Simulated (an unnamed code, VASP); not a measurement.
# Two plane-wave programs on GaO

```
CELL_PARAMETERS angstrom
2.83478 0.00000 0.00000
0.00000 2.83478 0.00000
0.00000 0.00000 2.83101
ATOMIC_POSITIONS crystal
Ga 0.00000 0.00000 0.00000
O 0.50000 0.50000 0.50000
```

Change from the starting cell: species swapped into the CdPt type (P4/mmm, No. 123).

Alike in both runs: task relaxation of cell and atoms; functional PBE; k mesh 20 × 20 × 20; occupations gaussian, width 0.1 eV; no spin polarisation.

|  | VASP | unnamed code |
| --- | --- | --- |
| version | VASP 6.6.1 | unnamed code |
| potentials or method | VASP PAW PBE potentials, release 64 (Ga_d, O) | scalar-relativistic, plane waves, PAW |
| plane-wave cutoff (eV) | 600 | 420 |
| valence electrons in the cell | 19 | 19 |

The unnamed code gave:

| Quantity | Value |
| --- | --- |
| gap on the k mesh at the Fermi level, each at its own relaxed structure (eV) | none |
| relaxed volume (Å³/atom) | 11.38 |
| relaxed length of the cell vector where the two differ most in proportion (Å) | 2.834 |

Problem. Estimate VASP's values.

Solution. gap on the k mesh at the Fermi level, each at its own relaxed structure (eV): none; relaxed volume (Å³/atom): 11.39; relaxed length of the cell vector where the two differ most in proportion (Å): 2.835.

A gap of «none» marks a metal or a gap that the smearing closes.

Cost of the runs:

|  | VASP | unnamed code |
| --- | --- | --- |
| wall time | not given | 123 s |
| run on | 1 core | 1 thread |
| processor | Intel Xeon 8259CL | Intel Xeon at 2.5 GHz (Skylake/Cascade Lake) |
| launch command | `mpirun -np 1 vasp_std > vasp.out` | `dft run input.yaml --threads 1 --pin off --max-ram 2560MiB --backend cpu --events-out ev --progress --plain --runs-dir out` |

Each time is that of a single run on a host shared with other jobs, which can slow it. The unnamed code's time covers its whole relaxation, of 4 steps. The unnamed code was a development build. These times show the scale of the cost.
